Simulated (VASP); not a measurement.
**CaF2: single point with PBE**

The system is CaF2.

```
Ca F
1.0
     0.00000    2.73125    2.94975
     2.73125    0.00000    2.94975
     2.73125    2.73125    0.00000
Ca F
1 2
Direct
  0.00000 0.00000 0.00000
  0.25000 0.25000 0.25000
  0.75000 0.75000 0.75000
```

This cell differs from its parent crystal: strain +0.000 along x and y, +0.080 along z.

```json
{
 "Program": "VASP 6.6.1",
 "Task": "single point",
 "Functional": "PBE",
 "Potentials or basis": "VASP PAW PBE potentials, release 64 (Ca_sv, F)",
 "Cutoff": "600 eV",
 "k mesh": "8 × 8 × 8",
 "Occupations": "gaussian, width 0.05 eV",
 "Spin": "no spin polarisation",
 "Dipole correction": "no",
 "Further INCAR settings": "ALGO = Normal; EDIFF = 1e-06; NBANDS = 19"
}
```

```yaml
Pressure: -3.4 GPa
Band_gap_on_the_k_mesh: 6.57 eV, indirect (least direct gap 6.79 eV)
```

Stress tensor (GPa, compression positive):
```
-0.56  0.00  0.00
 0.00 -0.56  0.00
 0.00  0.00 -9.09
```

Levels at points of the mesh, in eV from the valence-band top:
```
           k point  band 8  band 9  band 10  band 11  band 12  band 13  band 14  band 15  band 16  band 17
(0.00, 0.00, 0.00)   -2.07   -1.93    -0.70    -0.22    -0.22     6.57     8.54     8.86    10.21    10.50
(0.50, 0.00, 0.00)   -1.40   -1.33    -1.30    -0.95    -0.89     8.77     8.80     9.11    10.13    10.21
(0.50, 0.50, 0.00)   -1.68   -1.68    -0.38    -0.34    -0.34     7.64     8.55     9.46    10.04    10.04
(0.50, 0.00, 0.50)   -1.82   -1.59    -0.79    -0.23     0.00     7.65     9.03     9.52    10.14    10.27
```

Run time: 46 s on 1 thread of Intel Xeon 6455B (shared host), peak memory 0.21 GiB.

Caveat: the cell differs from its parent crystal (strain +0.000 along x and y, +0.080 along z). A k mesh can miss the band edges.
